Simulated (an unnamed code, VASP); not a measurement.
## WC: VASP beside the unnamed code

```xyz
2
Lattice="2.8761 0.0000 0.0000 -1.4380 2.4907 0.0000 0.0000 0.0000 2.9550" Properties=species:S:1:pos:R:3 pbc="T T T"
W     0.0000    0.0000    0.0000
C     1.4380    0.8302    1.4775
```

Alike in both runs: task single point; functional PBEsol; k mesh 24 × 24 × 18; occupations gaussian, width 0.1 eV; no spin polarisation.

```csv
,VASP,unnamed code
version,VASP 6.6.1,unnamed code
potentials or method,"VASP PAW PBE potentials, release 64 (W_sv, C_h)","scalar-relativistic, plane waves, PAW"
plane-wave cutoff (eV),1300,420
valence electrons in the cell,18,18
```

|  | VASP | unnamed code | unnamed code less VASP |
| --- | --- | --- | --- |
| gap on the k mesh at the Fermi level (eV) | none | none | - |
| pressure (GPa) | -11.3 | -12.3 | -1.02 |
| traceless stress, the component that is largest in VASP (GPa) | -24.49 | -24.60 | -0.111 |

VASP's potentials were made for PBE, not for PBEsol. A gap of «none» marks a metal or a gap that the smearing closes. The functional is the same, so the differences come from potentials, cutoffs and numerics.

Spin-orbit coupling is off throughout.

Run times:

- unnamed code: 14 s of wall time on 1 thread of an Arm Neoverse V1, started by `dft run input.yaml --threads 1 --pin off --max-ram 2560MiB --backend cpu --events-out ev --progress --plain --runs-dir out`.

Each time is that of a single run on a shared host, so it is rough. A run may also have computed things that aren't shown. The unnamed code was a development build. These times show the scale of the cost.
